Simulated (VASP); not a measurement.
# SiO2 in VASP: single point with HSE06

Aim: the single point of SiO2 with HSE06.

Program: VASP 6.6.1. These are calculated values, not measurements. Logs are shortened: lines on timing, memory, paths and dates and some standing lists are left out, and cuts for length are marked.

## 1. The cell of the first run

The cell holds a slab with vacuum, 3 atoms: a = 2.672 Å, b = 2.672 Å, c = 27.829 Å, α = 90.00°, β = 90.00°, γ = 120.00°.

## 2. Single point, HSE06

Contents of POSCAR:

```
SiO2
1.0
    2.6723935625      0.0000000000      0.0000000000
   -1.3361967812      2.3143607141      0.0000000000
    0.0000000000      0.0000000000     27.8288401864
Si O
1 2
Direct
    0.0000000000      0.0000000000      0.3234055009
    0.3333333333      0.6666666667      0.3558442256
    0.6666666667      0.3333333333      0.2909667763
```

Contents of INCAR.step1:

```
SYSTEM = SiO2
ALGO     = Normal         ! electronic algorithm
DIPOL    = 0.5 0.5 0.323
EDIFF    = 1E-5           ! SCF threshold, eV
ENCUT    = 520            ! plane-wave cutoff, eV
GGA      = PE             ! functional
IDIPOL   = 3            
ISIF     = 2              ! what is computed and relaxed
ISMEAR   = 0              ! smearing method
LASPH    = .True.         ! aspherical terms in the spheres
LCHARG   = .False.        ! write CHGCAR
LDIPOL   = .True.       
LREAL    = .False.        ! projectors in reciprocal space
LWAVE    = .True.         ! write WAVECAR
NBANDS   = 15             ! bands
NELM     = 100            ! most SCF steps
PREC     = Accurate       ! precision mode
SIGMA    = 0.01           ! smearing width, eV
```

Contents of INCAR.step2:

```
SYSTEM = SiO2
ALGO     = Normal         ! electronic algorithm
DIPOL    = 0.5 0.5 0.323
EDIFF    = 1E-6           ! SCF threshold, eV
ENCUT    = 520            ! plane-wave cutoff, eV
GGA      = PE             ! functional
HFSCREEN = 0.2079         ! screening, 1/A
IDIPOL   = 3            
ISIF     = 2              ! what is computed and relaxed
ISMEAR   = 0              ! smearing method
ISTART   = 1            
LASPH    = .True.         ! aspherical terms in the spheres
LCHARG   = .False.        ! write CHGCAR
LDIPOL   = .True.       
LHFCALC  = .True.         ! exact exchange
LREAL    = .False.        ! projectors in reciprocal space
LWAVE    = .False.        ! write WAVECAR
NBANDS   = 15             ! bands
NELM     = 100            ! most SCF steps
PREC     = Accurate       ! precision mode
PRECFOCK = Normal       
SIGMA    = 0.01           ! smearing width, eV
```

Contents of KPOINTS:

```
k-points
0
Gamma
  6 6 1
  0 0 0
```

Potentials or basis: VASP PAW PBE potentials, release 64 (Si, O).

The run is started by

```bash
$ cat potpaw_PBE.64/Si/POTCAR potpaw_PBE.64/O/POTCAR > POTCAR
$ cp INCAR.step1 INCAR
$ mpirun -np 1 vasp_std > vasp.out
$ cp INCAR.step2 INCAR
$ mpirun -np 1 vasp_std > vasp.out
```

OUTCAR:

```text
SYSTEM = SiO2
   EDIFF = 1E-6
   ENCUT = 520
   GGA = PE
   HFSCREEN = 0.2079
   ISIF = 2
   ISMEAR = 0
   ISTART = 1
   LASPH = .True.
   LHFCALC = .True.
   LREAL = .False.
   NELM = 100
   PREC = Accurate
   PRECFOCK = Normal

 ion  position               nearest neighbor table
   1  0.000  0.000  0.323-   3 1.79   3 1.79   3 1.79   2 1.79   2 1.79   2 1.79
   2  0.333  0.667  0.356-   1 1.79   1 1.79   1 1.79
   3  0.667  0.333  0.291-   1 1.79   1 1.79   1 1.79

  LATTYP: Found a hexagonal cell.
 ALAT       =     2.6723935625
 C/A-ratio  =    10.4134512884

  Lattice vectors:

 A1 = (   2.6723935625,   0.0000000000,   0.0000000000)
 A2 = (  -1.3361967812,   2.3143607141,   0.0000000000)
 A3 = (   0.0000000000,   0.0000000000,  27.8288401864)

Analysis of symmetry for initial positions (statically):
=====================================================================
 Subroutine PRICEL returns:
 Original cell was already a primitive cell.

 Routine SETGRP: Setting up the symmetry group for a
 hexagonal supercell.

 Subroutine GETGRP returns: Found 12 space group operations
 (whereof  6 operations were pure point group operations)
 out of a pool of 24 trial point group operations.

The static configuration has the point symmetry C_3v.
 The point group associated with its full space group is D_3d.

Analysis of symmetry for dynamics (positions and initial velocities):
=====================================================================
 Subroutine PRICEL returns:
 Original cell was already a primitive cell.

 Routine SETGRP: Setting up the symmetry group for a
 hexagonal supercell.

 Subroutine GETGRP returns: Found 12 space group operations
 (whereof  6 operations were pure point group operations)
 out of a pool of 24 trial point group operations.

The dynamic configuration has the point symmetry C_3v.
 The point group associated with its full space group is D_3d.

 Subroutine INISYM returns: Found 12 space group operations
 (whereof  6 operations are pure point group operations),
 and found     1 'primitive' translations

----------------------------------------------------------------------------------------

                                     Primitive cell

  volume of cell :     172.1181

  direct lattice vectors                    reciprocal lattice vectors
     2.672393562  0.000000000  0.000000000     0.374196381  0.216042381  0.000000000
    -1.336196781  2.314360714  0.000000000     0.000000000  0.432084763  0.000000000
[... 95 lines left out ...]
   LHFCALC =     T    Hartree Fock is set to
   PRECFOCK=normal    Normal, Fast or Accurate (Low or Medium for compatibility)
   ENCUT4O =  -1.0   cutoff for four orbital integrals eV
   NKREDX  =     1    reduce k-point grid by
   NKREDY  =     1    reduce k-point grid by
   NKREDZ  =     1    reduce k-point grid by
   AEXX    =    0.2500 exact exchange contribution
   HFSCREEN=    0.2079 screening length (either q_TF or 0.3 A-1)
   HFSCREENC=   0.2079 screening length for correlation (either q_TF or 0.3 A-1)
   ENCUTFOCK=  -1.0 apply spherical cutoff to Coloumb kernel
   IVDW    =     0    specifies the selected vdW correction
   LEPSILON=     F    determine dielectric tensor
   LRPA    =     F    only Hartree local field effects (RPA)
 non-spin polarized calculation
 Gauss-broadening in eV      SIGMA  =   0.01
  energy-cutoff  :      520.00
  volume of cell :      172.12
 maximum number of plane-waves:      4701
 NGX is ok and might be reduce to    20
  NGX = 16; NGY = 16; NGZ =160

 number of electron      16.0000000 magnetization

 dipolmoment           0.000000      0.000000     -0.000002 electrons x Angstroem

 Free energy of the ion-electron system (eV)
  ---------------------------------------------------
  ext. energy  EPLUGINS =         0.00000000
  ---------------------------------------------------
  free energy    TOTEN  =       -28.15700949 eV

  energy without entropy =      -28.15700949  energy(sigma->0) =      -28.15700949

 E-fermi :  -8.1384     XC(G=0):  -1.8243

 val. band max:       -8.2098876095   @ k =   0.1667   0.1667   0.0000
 cond. band min:       0.6761598056   @ k =   0.0000   0.0000   0.0000
 fundamental gap:      8.8860474151
 Fermi energy:        -8.1383828429

 k-point     1 :       0.0000    0.0000    0.0000
  band No.  band energies     occupation
      1     -31.1617      2.00000
      2     -27.0577      2.00000
      3     -13.1108      2.00000
      4     -10.2310      2.00000
      5     -10.2310      2.00000
      6      -9.0160      2.00000
      7      -9.0160      2.00000
      8      -8.8336      2.00000
      9       0.6762      0.00000
     10       1.8225      0.00000
     11       1.9949      0.00000
     12       2.3483      0.00000
     13       2.4416      0.00000
     14       2.6577      0.00000
[... 95 lines left out ...]
      2     -27.2612      2.00000
      3     -16.4207      2.00000
      4     -14.1716      2.00000
      5     -14.1716      2.00000
      6     -12.3524      2.00000
      7      -8.8698      2.00000
      8      -8.8698      2.00000
      9       5.2568      0.00000
     10       8.0942      0.00000
     11       8.3579      0.00000
     12       8.6137      0.00000
     13       8.6138      0.00000
     14       9.4495      0.00000
     15       9.4497      0.00000

------------------------ aborting loop because EDIFF is reached ----------------------------------------

 vacuum level on the upper side and lower side of the slab       (xc-potential included)        -0.070        -0.069

  FORCE on cell =-STRESS in cart. coord.  units (eV):
  Direction    XX          YY          ZZ          XY          YZ          ZX
  --------------------------------------------------------------------------------------
  -------------------------------------------------------------------------------------
  Total       -0.2205143     -0.2205143     -0.2891399     -0.0000000     -0.0000000     -0.0000000
  in kB       -2.0526782     -2.0526782     -2.6914851     -0.0000000     -0.0000000     -0.0000000
  external PRESSURE =      -2.2656138 kB  Pullay stress =       0.0000000 kB

 VOLUME and BASIS-vectors are now :
 -----------------------------------------------------------------------------
  energy-cutoff  :      520.00
  volume of cell :      172.12
      direct lattice vectors                 reciprocal lattice vectors
     2.672393562  0.000000000  0.000000000     0.374196381  0.216042381  0.000000000
    -1.336196781  2.314360714  0.000000000     0.000000000  0.432084763  0.000000000
     0.000000000  0.000000000 27.828840186     0.000000000  0.000000000  0.035933945

 POSITION                                       TOTAL-FORCE (eV/Angst)
 -----------------------------------------------------------------------------------
      0.00000      0.00000      9.00000         0.000000      0.000000     -0.000000
     -0.00000      1.54291      9.90273         0.000000     -0.000000     -0.136278
      1.33620      0.77145      8.09727        -0.000000      0.000000      0.136278
 -----------------------------------------------------------------------------------
    total drift:                               -0.000001      0.000000      0.000001

  FREE ENERGIE OF THE ION-ELECTRON SYSTEM (eV)
  ---------------------------------------------------
  free  energy   TOTEN  =       -28.1570094928 eV

  energy  without entropy=      -28.1570094928  energy(sigma->0) =      -28.15700949

 vacuum level on the upper side and lower side of the slab         2.044         2.045
```

It took 6.1 min on 1 thread of Intel Xeon Platinum 8488C (Sapphire Rapids), shared host; peak memory 0.38 GiB.

What came out:

| Property | Result |
| --- | --- |
| Free energy | -28.1570 eV |
| Largest force | 0.136 eV/Å |
| Band gap on the k mesh | 8.89 eV (least direct gap 9.51 eV) |

Forces on the atoms (eV/Å):
```
Si   0.000  0.000  0.000
O    0.000  0.000 -0.136
O    0.000  0.000  0.136
```

Levels at points of the mesh, in eV from the valence-band top:
```csv
k point,band 6,band 7,band 8,band 9,band 10,band 11
"(0.00, 0.00, 0.00)",-0.81,-0.81,-0.62,8.89,10.03,10.20
"(0.50, 0.00, 0.00)",-1.77,-1.27,-0.91,10.37,12.81,14.90
```

Caveat: the k points lie up to 0.45 Å⁻¹ apart; the PAW data sets were made with another functional, which shifts forces and pressure a little.
